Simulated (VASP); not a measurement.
# NaZr (F-43m) in VASP: a series of runs

Runs on NaZr. Level: PBE. Tasks: single point, relaxation of cell and atoms.

Everything below comes from runs of VASP 6.6.1. Logs are shortened: lines on timing, memory, paths and dates and some standing lists are left out, and cuts for length are marked.

## (1) The cell of the first run

Symmetry: F-43m, No. 216, cubic system. The conventional cell has a = 6.583 Å, b = 6.583 Å, c = 6.583 Å, α = 90.00°, β = 90.00°, γ = 90.00°. Na (site symmetry -43m) has 4 Zr at 2.85 Å within 3.8 Å. Zr (site symmetry -43m) has 4 Na at 2.85 Å within 3.8 Å.

## (2) Single point, PBE

Input file INCAR:

```
SYSTEM = NaZr
PREC = Accurate
ENCUT = 500
EDIFF = 1E-6
ISMEAR = 0
SIGMA = 0.1
LREAL = .False.
LASPH = .True.
NELM = 120
ALGO = Normal
ISIF = 2
LWAVE = .False.
LCHARG = .False.
GGA = PE
NBANDS = 16
GGA_COMPAT = .False.
```

Input file KPOINTS:

```
Automatic mesh
0
Gamma
  6 6 6
  0 0 0
```

Input file POSCAR:

```
NaZr
1.0
    0.0000000000      3.2912858345      3.2912858345
    3.2912858345      0.0000000000      3.2912858345
    3.2912858345      3.2912858345      0.0000000000
Na Zr
1 1
Direct
    0.0000000000      0.0000000000      0.0000000000
    0.7500000000      0.7500000000      0.7500000000
```

Potentials or basis: VASP PAW PBE potentials, release 64 (Na_pv, Zr_sv).

On the command line:

```sh
> cat potpaw_PBE.64/Na_pv/POTCAR potpaw_PBE.64/Zr_sv/POTCAR > POTCAR
> mpirun -np 1 vasp_std > vasp.out
```

OUTCAR:

```text
SYSTEM = NaZr
   PREC = Accurate
   ENCUT = 500
   EDIFF = 1E-6
   ISMEAR = 0
   LREAL = .False.
   LASPH = .True.
   NELM = 120
   ISIF = 2
   GGA = PE

 ion  position               nearest neighbor table
   1  0.000  0.000  0.000-   2 2.85   2 2.85   2 2.85   2 2.85
   2  0.750  0.750  0.750-   1 2.85   1 2.85   1 2.85   1 2.85

  LATTYP: Found a face centered cubic cell.
 ALAT       =     6.5825716690

  Lattice vectors:

 A1 = (   0.0000000000,   3.2912858345,   3.2912858345)
 A2 = (   3.2912858345,   0.0000000000,   3.2912858345)
 A3 = (   3.2912858345,   3.2912858345,   0.0000000000)

Analysis of symmetry for initial positions (statically):
=====================================================================
 Subroutine PRICEL returns:
 Original cell was already a primitive cell.

 Routine SETGRP: Setting up the symmetry group for a
 face centered cubic supercell.

 Subroutine GETGRP returns: Found 24 space group operations
 (whereof 24 operations were pure point group operations)
 out of a pool of 48 trial point group operations.

The static configuration has the point symmetry T_d .

Analysis of symmetry for dynamics (positions and initial velocities):
=====================================================================
 Subroutine PRICEL returns:
 Original cell was already a primitive cell.

 Routine SETGRP: Setting up the symmetry group for a
 face centered cubic supercell.

 Subroutine GETGRP returns: Found 24 space group operations
 (whereof 24 operations were pure point group operations)
 out of a pool of 48 trial point group operations.

The dynamic configuration has the point symmetry T_d .

 Subroutine INISYM returns: Found 24 space group operations
 (whereof 24 operations are pure point group operations),
 and found     1 'primitive' translations

----------------------------------------------------------------------------------------

                                     Primitive cell

  volume of cell :      71.3061

  direct lattice vectors                    reciprocal lattice vectors
     0.000000000  3.291285835  3.291285835    -0.151916310  0.151916310  0.151916310
     3.291285835  0.000000000  3.291285835     0.151916310 -0.151916310  0.151916310
     3.291285835  3.291285835  0.000000000     0.151916310  0.151916310 -0.151916310

  length of vectors
     4.654581065  4.654581065  4.654581065     0.263126768  0.263126768  0.263126768

  position of ions in fractional coordinates (direct lattice)
     0.000000000  0.000000000  0.000000000
     0.750000000  0.750000000  0.750000000

  ion indices of the primitive-cell ions
   primitive index   ion index
                 1           1
                 2           2

----------------------------------------------------------------------------------------

 KPOINTS: Automatic mesh

Automatic generation of k-mesh.
 Grid dimensions read from file:
 generate k-points for:    6    6    6

 Generating k-lattice:

  Cartesian coordinates                     Fractional coordinates (reciprocal lattice)
    -0.025319385  0.025319385  0.025319385     0.166666667  0.000000000  0.000000000
     0.025319385 -0.025319385  0.025319385     0.000000000  0.166666667  0.000000000
     0.025319385  0.025319385 -0.025319385     0.000000000  0.000000000  0.166666667

  Length of vectors
     0.043854461  0.043854461  0.043854461

  Shift w.r.t. Gamma in fractional coordinates (k-lattice)
     0.000000000  0.000000000  0.000000000

 Subroutine IBZKPT returns following result:
 ===========================================

 Found     16 irreducible k-points:

 Following reciprocal coordinates:
            Coordinates               Weight
  0.000000  0.000000  0.000000      1.000000
  0.166667  0.000000  0.000000      8.000000
  0.333333  0.000000  0.000000      8.000000
  0.500000  0.000000  0.000000      4.000000
  0.166667  0.166667  0.000000      6.000000
  0.333333  0.166667  0.000000     24.000000
[... 8 lines left out ...]
 -0.333333  0.333333  0.166667     24.000000
 -0.333333  0.500000  0.166667     12.000000
   k-points           NKPTS =     16   k-points in BZ     NKDIM =     16   number of bands    NBANDS=     16
   number of dos      NEDOS =    301   number of ions     NIONS =      2
   total plane-waves  NPLWV =  46656
   dimension x,y,z NGX =    36 NGY =   36 NGZ =   36
   dimension x,y,z NGXF=    72 NGYF=   72 NGZF=   72
   ions per type =               1   1
   NGX,Y,Z   is equivalent  to a cutoff of  12.86, 12.86, 12.86 a.u.
   NGXF,Y,Z  is equivalent  to a cutoff of  25.72, 25.72, 25.72 a.u.
 SYSTEM =  NaZr
   PREC   = accura    normal or accurate (medium, high low for compatibility)
   ISTART =      0    job   : 0-new  1-cont  2-samecut
   ICHARG =      2    charge: 1-file 2-atom 10-const
   ISPIN  =      1    spin polarized calculation?
   LNONCOLLINEAR =      F non collinear calculations
   LSORBIT =      F    spin-orbit coupling
   LASPH  =      T    aspherical Exc in radial PAW
   ENCUT  =  500.0 eV  36.75 Ry    6.06 a.u.   8.49  8.49  8.49*2*pi/ulx,y,z
   NELM   =    120;   NELMIN=  2; NELMDL= -5     # of ELM steps
   EDIFF  = 0.1E-05   stopping-criterion for ELM
   LREAL  =      F    real-space projection
   EDIFFG = 0.1E-04   stopping-criterion for IOM
   NSW    =      0    number of steps for IOM
   IBRION =     -1    ionic relax: 0-MD 1-quasi-New 2-CG
   NFREE  =      0    steps in history (QN), initial steepest desc. (CG)
   ISIF   =      2    stress and relaxation
   ISYM   =      2    0-nonsym 1-usesym 2-fastsym
   POTIM  = 0.5000    time-step for ionic-motion
   TEBEG  =    0.0;   TEEND  =   0.0 temperature during run
   PSTRESS=    0.0 pullay stress
   NELECT =      19.0000    total number of electrons
   NUPDOWN=      -1.0000    fix difference up-down
   EMIN   =  10.00;   EMAX   =-10.00  energy-range for DOS
   EFERMI =   0.00;   METHOD = LEGACY
   ISMEAR =     0;   SIGMA  =   0.10  broadening in eV -4-tet -1-fermi 0-gaus
   EFERMI_NEDOS =   21; number of points for ismear=-14 and -15
   IALGO  =     38    algorithm
   IMIX   =      4    mixing-type and parameters
     AMIX     =   0.40;   BMIX     =  1.00
     AMIX_MAG =   1.60;   BMIX_MAG =  1.00
  volume/ion in A,a.u.               =      35.65       240.60
  Fermi-wavevector in a.u.,A,eV,Ry     =   1.053458  1.990746 15.099380  1.109773
  Thomas-Fermi vector in A             =   2.188580
   LORBIT       =      0    0 simple, 1 ext, 2 COOP (PROOUT), +10 PAW based schemes
   GGA     = PE    functional components
   LHFCALC =     F    Hartree Fock is set to
   AEXX    =    0.0000 exact exchange contribution
   IVDW    =     0    specifies the selected vdW correction
   LEPSILON=     F    determine dielectric tensor
   LRPA    =     F    only Hartree local field effects (RPA)
 non-spin polarized calculation
 Gauss-broadening in eV      SIGMA  =   0.10
  energy-cutoff  :      500.00
  volume of cell :       71.31
 maximum number of plane-waves:      1837
 NGX is ok and might be reduce to    36

 number of electron      19.0000001 magnetization

 Free energy of the ion-electron system (eV)
  ---------------------------------------------------
  ext. energy  EPLUGINS =         0.00000000
  ---------------------------------------------------
  free energy    TOTEN  =        -4.92363800 eV

  energy without entropy =       -4.89517497  energy(sigma->0) =       -4.90940649

 E-fermi :   2.2575     XC(G=0):  -7.9467

 val. band max:        2.2572234383   @ k =   0.5000   0.1667   0.0000
 cond. band min:       2.3179638954   @ k =   0.3333   0.3333   0.0000
 fundamental gap:      0.0607404571
 Fermi energy:         2.2575188812

 k-point     1 :       0.0000    0.0000    0.0000
  band No.  band energies     occupation
      1     -47.8140      2.00000
      2     -25.8083      2.00000
      3     -25.8083      2.00000
      4     -25.8083      2.00000
      5     -21.9656      2.00000
      6     -21.9656      2.00000
[... 8 lines left out ...]
     15       9.0121      0.00000
     16       9.0121      0.00000

 k-point     2 :       0.1667    0.0000    0.0000
  band No.  band energies     occupation
      1     -47.8139      2.00000
      2     -25.8115      2.00000
      3     -25.8094      2.00000
      4     -25.8094      2.00000
      5     -21.9659      2.00000
      6     -21.9647      2.00000
[... 8 lines left out ...]
     15       8.9632      0.00000
     16       8.9632      0.00000

 k-point     3 :       0.3333    0.0000    0.0000
  band No.  band energies     occupation
      1     -47.8137      2.00000
      2     -25.8179      2.00000
      3     -25.8115      2.00000
      4     -25.8115      2.00000
      5     -21.9666      2.00000
      6     -21.9631      2.00000
[... 8 lines left out ...]
     15       8.4580      0.00000
     16       8.4580      0.00000

 k-point     4 :       0.5000    0.0000    0.0000
  band No.  band energies     occupation
      1     -47.8136      2.00000
      2     -25.8211      2.00000
      3     -25.8126      2.00000
      4     -25.8126      2.00000
      5     -21.9669      2.00000
      6     -21.9623      2.00000
[... 8 lines left out ...]
     15       8.0604      0.00000
     16       8.0604      0.00000

 k-point     5 :       0.1667    0.1667    0.0000
  band No.  band energies     occupation
      1     -47.8139      2.00000
      2     -25.8108      2.00000
      3     -25.8108      2.00000
      4     -25.8103      2.00000
      5     -21.9674      2.00000
      6     -21.9638      2.00000
[... 8 lines left out ...]
     15       8.0863      0.00000
     16       8.0863      0.00000

 k-point     6 :       0.3333    0.1667    0.0000
  band No.  band energies     occupation
      1     -47.8137      2.00000
      2     -25.8164      2.00000
      3     -25.8132      2.00000
      4     -25.8113      2.00000
      5     -21.9687      2.00000
      6     -21.9621      2.00000
[... 8 lines left out ...]
     15       7.4839      0.00000
     16       8.0504      0.00000

 k-point     7 :       0.5000    0.1667    0.0000
  band No.  band energies     occupation
      1     -47.8136      2.00000
      2     -25.8214      2.00000
      3     -25.8141      2.00000
      4     -25.8127      2.00000
      5     -21.9691      2.00000
      6     -21.9613      2.00000
[... 8 lines left out ...]
     15       7.1093      0.00000
     16       7.4357      0.00000

 k-point     8 :      -0.3333    0.1667    0.0000
  band No.  band energies     occupation
      1     -47.8136      2.00000
      2     -25.8206      2.00000
      3     -25.8131      2.00000
      4     -25.8126      2.00000
      5     -21.9685      2.00000
      6     -21.9623      2.00000
[... 8 lines left out ...]
     15       6.6953      0.00000
     16       8.2523      0.00000

 k-point     9 :      -0.1667    0.1667    0.0000
  band No.  band energies     occupation
      1     -47.8138      2.00000
      2     -25.8153      2.00000
      3     -25.8118      2.00000
      4     -25.8103      2.00000
      5     -21.9672      2.00000
      6     -21.9640      2.00000
[... 8 lines left out ...]
     15       7.2742      0.00000
     16       9.3449      0.00000

 k-point    10 :       0.3333    0.3333    0.0000
  band No.  band energies     occupation
      1     -47.8136      2.00000
      2     -25.8159      2.00000
      3     -25.8159      2.00000
      4     -25.8145      2.00000
      5     -21.9710      2.00000
      6     -21.9602      2.00000
[... 8 lines left out ...]
     15       6.5420      0.00000
     16       6.5420      0.00000

 k-point    11 :       0.5000    0.3333    0.0000
  band No.  band energies     occupation
      1     -47.8135      2.00000
      2     -25.8205      2.00000
      3     -25.8170      2.00000
      4     -25.8141      2.00000
      5     -21.9718      2.00000
      6     -21.9594      2.00000
[... 8 lines left out ...]
     15       5.8238      0.00000
     16       6.3344      0.00000

 k-point    12 :      -0.3333    0.3333    0.0000
  band No.  band energies     occupation
      1     -47.8135      2.00000
      2     -25.8227      2.00000
      3     -25.8153      2.00000
      4     -25.8136      2.00000
      5     -21.9708      2.00000
      6     -21.9604      2.00000
[... 8 lines left out ...]
     15       5.0307      0.00000
     16       7.1332      0.00000

 k-point    13 :       0.5000    0.5000    0.0000
  band No.  band energies     occupation
      1     -47.8135      2.00000
      2     -25.8184      2.00000
      3     -25.8184      2.00000
      4     -25.8165      2.00000
      5     -21.9728      2.00000
      6     -21.9585      2.00000
[... 8 lines left out ...]
     15       5.7429      0.00000
     16       5.7429      0.00000

 k-point    14 :       0.5000    0.3333    0.1667
  band No.  band energies     occupation
      1     -47.8136      2.00000
      2     -25.8202      2.00000
      3     -25.8154      2.00000
      4     -25.8125      2.00000
      5     -21.9702      2.00000
      6     -21.9610      2.00000
[... 8 lines left out ...]
     15       5.9641      0.00000
     16       7.2339      0.00000

 k-point    15 :      -0.3333    0.3333    0.1667
  band No.  band energies     occupation
      1     -47.8135      2.00000
      2     -25.8224      2.00000
      3     -25.8164      2.00000
      4     -25.8128      2.00000
      5     -21.9708      2.00000
      6     -21.9603      2.00000
[... 8 lines left out ...]
     15       5.6646      0.00000
     16       6.6312      0.00000

 k-point    16 :      -0.3333    0.5000    0.1667
  band No.  band energies     occupation
      1     -47.8135      2.00000
      2     -25.8216      2.00000
      3     -25.8184      2.00000
      4     -25.8134      2.00000
      5     -21.9719      2.00000
      6     -21.9593      2.00000
[... 8 lines left out ...]
     15       5.2555      0.00000
     16       5.9384      0.00000

------------------------ aborting loop because EDIFF is reached ----------------------------------------

  FORCE on cell =-STRESS in cart. coord.  units (eV):
  Direction    XX          YY          ZZ          XY          YZ          ZX
  --------------------------------------------------------------------------------------
  -------------------------------------------------------------------------------------
  Total        0.0257541      0.0257541      0.0257541      0.0000000      0.0000000     -0.0000000
  in kB        0.5786689      0.5786689      0.5786689      0.0000000      0.0000000     -0.0000000
  external PRESSURE =       0.5786689 kB  Pullay stress =       0.0000000 kB

 VOLUME and BASIS-vectors are now :
 -----------------------------------------------------------------------------
  energy-cutoff  :      500.00
  volume of cell :       71.31
      direct lattice vectors                 reciprocal lattice vectors
     0.000000000  3.291285835  3.291285835    -0.151916310  0.151916310  0.151916310
     3.291285835  0.000000000  3.291285835     0.151916310 -0.151916310  0.151916310
     3.291285835  3.291285835  0.000000000     0.151916310  0.151916310 -0.151916310

 POSITION                                       TOTAL-FORCE (eV/Angst)
 -----------------------------------------------------------------------------------
      0.00000      0.00000      0.00000        -0.000000     -0.000000     -0.000000
      4.93693      4.93693      4.93693         0.000000      0.000000      0.000000
 -----------------------------------------------------------------------------------
    total drift:                                0.000000      0.000000      0.000000

  FREE ENERGIE OF THE ION-ELECTRON SYSTEM (eV)
  ---------------------------------------------------
  free  energy   TOTEN  =        -4.9236379966 eV

  energy  without entropy=       -4.8951749747  energy(sigma->0) =       -4.90940649
```

It took 18 s on 1 thread of Intel Xeon 8481C, shared host; peak memory 0.21 GiB.

Results:

| Item | Value |
| --- | --- |
| Free energy | -4.9236 eV |
| Pressure | 0.1 GPa |
| Band gap on the k mesh | zero (an odd number of electrons rules out a gap without spin polarisation) |

Levels at points of the mesh, in eV from the Fermi level:
| k point | band 7 | band 8 | band 9 | band 10 | band 11 | band 12 |
| --- | --- | --- | --- | --- | --- | --- |
| (0.00, 0.00, 0.00) | -24.22 | -3.58 | 0.11 | 0.11 | 0.11 | 0.69 |
| (0.50, 0.00, 0.00) | -24.22 | -1.64 | -0.32 | 0.12 | 0.12 | 1.04 |
| (0.50, 0.50, 0.00) | -24.22 | -1.13 | -0.59 | 0.43 | 1.09 | 1.09 |

## (3) Relaxation of cell and atoms, PBE

This run uses another cell than the first one, of 20.64 Å³/atom.

Input file INCAR:

```
ALGO     = Normal         # electronic algorithm
EDIFF    = 1E-7           # SCF threshold, eV
EDIFFG   = -0.04          # ionic threshold
ENCUT    = 500            # plane-wave cutoff, eV
GGA      = PE             # functional
GGA_COMPAT= False        
IBRION   = 2              # ionic algorithm
ISIF     = 3              # what is computed and relaxed
ISMEAR   = 0              # smearing method
LASPH    = True           # aspherical terms in the spheres
LCHARG   = False          # write CHGCAR
LREAL    = False          # projectors in reciprocal space
LWAVE    = False          # write WAVECAR
NELM     = 120            # most SCF steps
NELMIN   = 4            
NSW      = 90             # ionic steps
PREC     = Accurate       # precision mode
SIGMA    = 0.1            # smearing width, eV
```

Input file KPOINTS:

```
k-points
0
Gamma
  6 6 6
```

Input file POSCAR:

```
NaZr
1.0
    0.0000000000      2.7431375787      2.7431375787
    2.7431375787      0.0000000000      2.7431375787
    2.7431375787      2.7431375787      0.0000000000
Na Zr
1 1
Direct
    0.0000000000      0.0000000000      0.0000000000
    0.7500000000      0.7500000000      0.7500000000
```

Potentials or basis: VASP PAW PBE potentials, release 64 (Na_pv, Zr_sv).

On the command line:

```sh
> cat potpaw_PBE.64/Na_pv/POTCAR potpaw_PBE.64/Zr_sv/POTCAR > POTCAR
> mpirun -np 1 vasp_std > vasp.out
```

It took 38 s on 1 thread of Intel Xeon 8481C, shared host; peak memory 0.16 GiB.

It converged, with:

- Free energy: -4.8894 eV
- Relaxed volume: 35.33 Å³/atom
- Relaxed cell: a = 4.640 Å, b = 4.640 Å, c = 4.640 Å, α = 60.00°, β = 60.00°, γ = 60.00°
- Space group after relaxing (to 0.1 Å): F-43m (No. 216)
- Energy gained by relaxing: 710.6 meV/atom
- Ionic steps: 5
- Pressure after relaxing: -0.1 GPa
- Band gap on the k mesh: zero (an odd number of electrons rules out a gap without spin polarisation)

The path:
```tsv
step	energy change (eV)	largest force (eV/Å)	pressure (GPa)	volume (Å³)
1	0.0000	0.0000	24.14	41.28
2	-1.3725	0.0000	2.31	62.79
3	-1.4134	0.0000	0.81	67.08
4	-1.3996	0.0000	-1.07	76.24
5	-1.4211	0.0000	-0.09	70.65
```

Final structure:
```
Na Zr
1.0
     0.00000    3.28124    3.28124
     3.28124    0.00000    3.28124
     3.28124    3.28124    0.00000
Na Zr
1 1
Direct
  0.00000 0.00000 0.00000
  0.75000 0.75000 0.75000
```

Levels at points of the mesh, in eV from the Fermi level:
```csv
k point,band 6,band 7,band 8,band 9,band 10,band 11,band 12,band 13
"(0.00, 0.00, 0.00)",-24.23,-24.23,-3.59,0.11,0.11,0.11,0.70,0.70
"(0.50, 0.00, 0.00)",-24.22,-24.22,-1.64,-0.32,0.12,0.12,1.05,1.05
"(0.50, 0.50, 0.00)",-24.22,-24.22,-1.14,-0.59,0.43,1.10,1.10,1.16
```

Caveat: the volume moved by over 15 % at a fixed basis, so the end points are rough.

(Continued in part 2 of 2.)

The gap in the log of VASP goes by the Fermi energy; the results here count the filled bands.